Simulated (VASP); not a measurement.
# Au (P6_3/mmc) in VASP: single point with PBEsol

Aim: the single point of Au with PBEsol.

Everything below comes from runs of VASP 6.6.1. Logs are shortened: lines on timing, memory, paths and dates and some standing lists are left out, and cuts for length are marked.

### Step 1. The cell of the first run

The structure is hexagonal, space group P6_3/mmc (No. 194). Conventional cell: a = 2.900 Å, b = 2.900 Å, c = 5.026 Å, α = 90.00°, β = 90.00°, γ = 120.00°. Within 3.8 Å of Au (site symmetry -6m2) lie 12 Au at 2.90 to 3.02 Å.

This isn't the form of Au at room conditions, which is fcc.

### Step 2. Single point, PBEsol (zz strain of +3 %)

The input, INCAR:

```
PREC = Accurate
ENCUT = 500
EDIFF = 1E-6
ISMEAR = -1
SIGMA = 0.03
LREAL = False
LASPH = True
NELM = 120
ALGO = Normal
ISIF = 2
LWAVE = False
LCHARG = False
GGA = PS
NBANDS = 18
GGA_COMPAT = False
```

The input, KPOINTS:

```
Automatic mesh
0
Gamma
  14 14 8
```

The input, POSCAR:

```
Au
1.0
    2.8999984104      0.0000000000      0.0000000000
   -1.4499992052      2.5114722944      0.0000000000
    0.0000000000      0.0000000000      5.0264000000
Au
2
Direct
    0.3333333333      0.6666666667      0.7500000000
    0.6666666667      0.3333333333      0.2500000000
```

Potentials or basis: VASP PAW PBE potentials, release 64 (Au).

The run is started by

```bash
cat potpaw_PBE.64/Au/POTCAR > POTCAR
mpirun -np 1 vasp_std > vasp.out
```

OUTCAR:

```text
PREC = Accurate
   ENCUT = 500
   EDIFF = 1E-6
   ISMEAR = -1
   LREAL = False
   LASPH = True
   NELM = 120
   ISIF = 2
   GGA = PS

 ion  position               nearest neighbor table
   1  0.333  0.667  0.750-   2 3.02   2 3.02   2 3.02   2 3.02   2 3.02   2 3.02
   2  0.667  0.333  0.250-   1 3.02   1 3.02   1 3.02   1 3.02   1 3.02   1 3.02

  LATTYP: Found a hexagonal cell.
 ALAT       =     2.8999984104
 C/A-ratio  =     1.7332423294

  Lattice vectors:

 A1 = (   2.8999984104,   0.0000000000,   0.0000000000)
 A2 = (  -1.4499992052,   2.5114722944,   0.0000000000)
 A3 = (   0.0000000000,   0.0000000000,   5.0264000000)

Analysis of symmetry for initial positions (statically):
=====================================================================
 Subroutine PRICEL returns:
 Original cell was already a primitive cell.

 Routine SETGRP: Setting up the symmetry group for a
 hexagonal supercell.

 Subroutine GETGRP returns: Found 24 space group operations
 (whereof 12 operations were pure point group operations)
 out of a pool of 24 trial point group operations.

The static configuration has the point symmetry D_3d.
 The point group associated with its full space group is D_6h.

Analysis of symmetry for dynamics (positions and initial velocities):
=====================================================================
 Subroutine PRICEL returns:
 Original cell was already a primitive cell.

 Routine SETGRP: Setting up the symmetry group for a
 hexagonal supercell.

 Subroutine GETGRP returns: Found 24 space group operations
 (whereof 12 operations were pure point group operations)
 out of a pool of 24 trial point group operations.

The dynamic configuration has the point symmetry D_3d.
 The point group associated with its full space group is D_6h.

 Subroutine INISYM returns: Found 24 space group operations
 (whereof 12 operations are pure point group operations),
 and found     1 'primitive' translations

----------------------------------------------------------------------------------------

                                     Primitive cell

  volume of cell :      36.6086

  direct lattice vectors                    reciprocal lattice vectors
     2.899998410  0.000000000  0.000000000     0.344827775  0.199086409  0.000000000
    -1.449999205  2.511472294  0.000000000     0.000000000  0.398172818  0.000000000
     0.000000000  0.000000000  5.026400000     0.000000000  0.000000000  0.198949546

  length of vectors
     2.899998410  2.899998410  5.026400000     0.398172818  0.398172818  0.198949546

  position of ions in fractional coordinates (direct lattice)
     0.333333333  0.666666667  0.750000000
     0.666666667  0.333333333  0.250000000

  ion indices of the primitive-cell ions
   primitive index   ion index
                 1           1
                 2           2

----------------------------------------------------------------------------------------

 KPOINTS: Automatic mesh

Automatic generation of k-mesh.
 Grid dimensions read from file:
 generate k-points for:   14   14    8

 Generating k-lattice:

  Cartesian coordinates                     Fractional coordinates (reciprocal lattice)
     0.024630555  0.014220458  0.000000000     0.071428571  0.000000000  0.000000000
     0.000000000  0.028440916  0.000000000     0.000000000  0.071428571  0.000000000
     0.000000000  0.000000000  0.024868693     0.000000000  0.000000000  0.125000000

  Length of vectors
     0.028440916  0.028440916  0.024868693

  Shift w.r.t. Gamma in fractional coordinates (k-lattice)
     0.000000000  0.000000000  0.000000000

 Subroutine IBZKPT returns following result:
 ===========================================

 Found    120 irreducible k-points:

 Following reciprocal coordinates:
            Coordinates               Weight
  0.000000  0.000000  0.000000      1.000000
  0.071429  0.000000  0.000000      6.000000
  0.142857  0.000000  0.000000      6.000000
  0.214286  0.000000  0.000000      6.000000
  0.285714  0.000000  0.000000      6.000000
  0.357143  0.000000  0.000000      6.000000
[... 16 lines left out ...]
  0.285714  0.285714  0.000000      6.000000
  0.357143  0.285714  0.000000      6.000000
 [... further k-points ...]
   k-points           NKPTS =    120   k-points in BZ     NKDIM =    120   number of bands    NBANDS=     18
   number of dos      NEDOS =    301   number of ions     NIONS =      2
   total plane-waves  NPLWV =  23040
   dimension x,y,z NGX =    24 NGY =   24 NGZ =   40
   dimension x,y,z NGXF=    48 NGYF=   48 NGZF=   80
   ions per type =               2
   NGX,Y,Z   is equivalent  to a cutoff of  13.76, 13.76, 13.23 a.u.
   NGXF,Y,Z  is equivalent  to a cutoff of  27.52, 27.52, 26.46 a.u.
 SYSTEM =  unknown system
   PREC   = accura    normal or accurate (medium, high low for compatibility)
   ISTART =      0    job   : 0-new  1-cont  2-samecut
   ICHARG =      2    charge: 1-file 2-atom 10-const
   ISPIN  =      1    spin polarized calculation?
   LNONCOLLINEAR =      F non collinear calculations
   LSORBIT =      F    spin-orbit coupling
   LASPH  =      T    aspherical Exc in radial PAW
   ENCUT  =  500.0 eV  36.75 Ry    6.06 a.u.   5.29  5.29  9.16*2*pi/ulx,y,z
   NELM   =    120;   NELMIN=  2; NELMDL= -5     # of ELM steps
   EDIFF  = 0.1E-05   stopping-criterion for ELM
   LREAL  =      F    real-space projection
   EDIFFG = 0.1E-04   stopping-criterion for IOM
   NSW    =      0    number of steps for IOM
   IBRION =     -1    ionic relax: 0-MD 1-quasi-New 2-CG
   NFREE  =      0    steps in history (QN), initial steepest desc. (CG)
   ISIF   =      2    stress and relaxation
   ISYM   =      2    0-nonsym 1-usesym 2-fastsym
   POTIM  = 0.5000    time-step for ionic-motion
   TEBEG  =    0.0;   TEEND  =   0.0 temperature during run
   PSTRESS=    0.0 pullay stress
   NELECT =      22.0000    total number of electrons
   NUPDOWN=      -1.0000    fix difference up-down
   EMIN   =  10.00;   EMAX   =-10.00  energy-range for DOS
   EFERMI =   0.00;   METHOD = LEGACY
   ISMEAR =    -1;   SIGMA  =   0.03  broadening in eV -4-tet -1-fermi 0-gaus
   EFERMI_NEDOS =   21; number of points for ismear=-14 and -15
   IALGO  =     38    algorithm
   IMIX   =      4    mixing-type and parameters
     AMIX     =   0.40;   BMIX     =  1.00
     AMIX_MAG =   1.60;   BMIX_MAG =  1.00
  volume/ion in A,a.u.               =      18.30       123.52
  Fermi-wavevector in a.u.,A,eV,Ry     =   1.381512  2.610679 25.967745  1.908575
  Thomas-Fermi vector in A             =   2.506289
   LORBIT       =      0    0 simple, 1 ext, 2 COOP (PROOUT), +10 PAW based schemes
   GGA     = PS    functional components
   LHFCALC =     F    Hartree Fock is set to
   AEXX    =    0.0000 exact exchange contribution
   IVDW    =     0    specifies the selected vdW correction
   LEPSILON=     F    determine dielectric tensor
   LRPA    =     F    only Hartree local field effects (RPA)
 non-spin polarized calculation
  energy-cutoff  :      500.00
  volume of cell :       36.61
 maximum number of plane-waves:       946
 NGX is ok and might be reduce to    24

 number of electron      22.0000006 magnetization

 Free energy of the ion-electron system (eV)
  ---------------------------------------------------
  ext. energy  EPLUGINS =         0.00000000
  ---------------------------------------------------
  free energy    TOTEN  =        -7.73622963 eV

  energy without entropy =       -7.73336883  energy(sigma->0) =       -7.73479923

 E-fermi :   8.1659     XC(G=0): -12.4611

 val. band max:        8.1021743318   @ k =   0.3571   0.1429   0.1250
 cond. band min:       8.1868883857   @ k =   0.4286   0.0714   0.2500
 fundamental gap:      0.0847140539
 Fermi energy:         8.1658768903

 k-point     1 :       0.0000    0.0000    0.0000
  band No.  band energies     occupation
      1      -1.0606      2.00000
      2       1.2261      2.00000
      3       3.5015      2.00000
      4       3.8936      2.00000
      5       3.8936      2.00000
      6       4.1351      2.00000
[... 10 lines left out ...]
     17      26.3717      0.00000
     18      26.3717      0.00000

 k-point     2 :       0.0714    0.0000    0.0000
  band No.  band energies     occupation
      1      -0.9035      2.00000
      2       1.3600      2.00000
      3       3.4980      2.00000
      4       3.8875      2.00000
      5       3.9951      2.00000
      6       4.0801      2.00000
[... 10 lines left out ...]
     17      25.5286      0.00000
     18      25.8132      0.00000

 k-point     3 :       0.1429    0.0000    0.0000
  band No.  band energies     occupation
      1      -0.4493      2.00000
      2       1.7183      2.00000
      3       3.4192      2.00000
      4       3.8588      2.00000
      5       4.0769      2.00000
      6       4.2901      2.00000
[... 10 lines left out ...]
     17      24.0997      0.00000
     18      25.7774      0.00000

 k-point     4 :       0.2143    0.0000    0.0000
  band No.  band energies     occupation
      1       0.2384      2.00000
      2       2.1078      2.00000
      3       3.3816      2.00000
      4       3.6813      2.00000
      5       3.6920      2.00000
      6       4.4162      2.00000
[... 375 lines left out ...]
      4       3.7789      2.00000
      5       3.8396      2.00000
      6       3.9835      2.00000
[... 10 lines left out ...]
     17      19.5401      0.00000
     18      20.8034      0.00000

 k-point    23 :       0.2857    0.2857    0.0000
  band No.  band energies     occupation
      1       2.5796      2.00000
      2       2.7894      2.00000
      3       3.0320      2.00000
      4       3.4183      2.00000
      5       3.7032      2.00000
      6       3.9949      2.00000
[... 10 lines left out ...]
     17      19.2920      0.00000
     18      19.7820      0.00000

 k-point    24 :       0.3571    0.2857    0.0000
  band No.  band energies     occupation
      1       2.5677      2.00000
      2       2.9460      2.00000
      3       2.9741      2.00000
      4       3.5438      2.00000
      5       3.7612      2.00000
      6       3.8533      2.00000
[... 10 lines left out ...]
     17      18.6654      0.00000
     18      18.8560      0.00000

 [... further k-points ...]

------------------------ aborting loop because EDIFF is reached ----------------------------------------

  FORCE on cell =-STRESS in cart. coord.  units (eV):
  Direction    XX          YY          ZZ          XY          YZ          ZX
  --------------------------------------------------------------------------------------
  -------------------------------------------------------------------------------------
  Total       -2.1675876     -2.1675876     -2.3615081      0.0000000      0.0000000      0.0000000
  in kB      -94.8645680    -94.8645680   -103.3515095      0.0000000      0.0000000      0.0000000
  external PRESSURE =     -97.6935485 kB  Pullay stress =       0.0000000 kB

 VOLUME and BASIS-vectors are now :
 -----------------------------------------------------------------------------
  energy-cutoff  :      500.00
  volume of cell :       36.61
      direct lattice vectors                 reciprocal lattice vectors
     2.899998410  0.000000000  0.000000000     0.344827775  0.199086409  0.000000000
    -1.449999205  2.511472294  0.000000000     0.000000000  0.398172818  0.000000000
     0.000000000  0.000000000  5.026400000     0.000000000  0.000000000  0.198949546

 POSITION                                       TOTAL-FORCE (eV/Angst)
 -----------------------------------------------------------------------------------
     -0.00000      1.67431      3.76980         0.000000     -0.000000      0.000000
      1.45000      0.83716      1.25660        -0.000000      0.000000      0.000000
 -----------------------------------------------------------------------------------
    total drift:                               -0.000000      0.000000     -0.000000

  FREE ENERGIE OF THE ION-ELECTRON SYSTEM (eV)
  ---------------------------------------------------
  free  energy   TOTEN  =        -7.7362296313 eV

  energy  without entropy=       -7.7333688300  energy(sigma->0) =       -7.73479923
```

It took 51 s on 1 thread of Intel Xeon 8481C, shared host; peak memory 0.2 GiB.

What came out:

```yaml
Free_energy: -7.7362 eV
Pressure: -9.8 GPa
Band_gap_on_the_k_mesh: zero (bands 11 and 12 overlap by 6.21 eV)
```

Stress tensor (GPa, compression positive):
```
 -9.49   0.00   0.00
  0.00  -9.49   0.00
  0.00   0.00 -10.34
```

Caveat: the cell differs from its parent crystal (zz strain of +3 %); the cell stands under tension; the PAW data sets were made with another functional, which shifts forces and pressure a little; spin-orbit coupling is left out, which moves the levels of the heavy elements.

The gap in the log of VASP goes by the Fermi energy; the results here count the filled bands.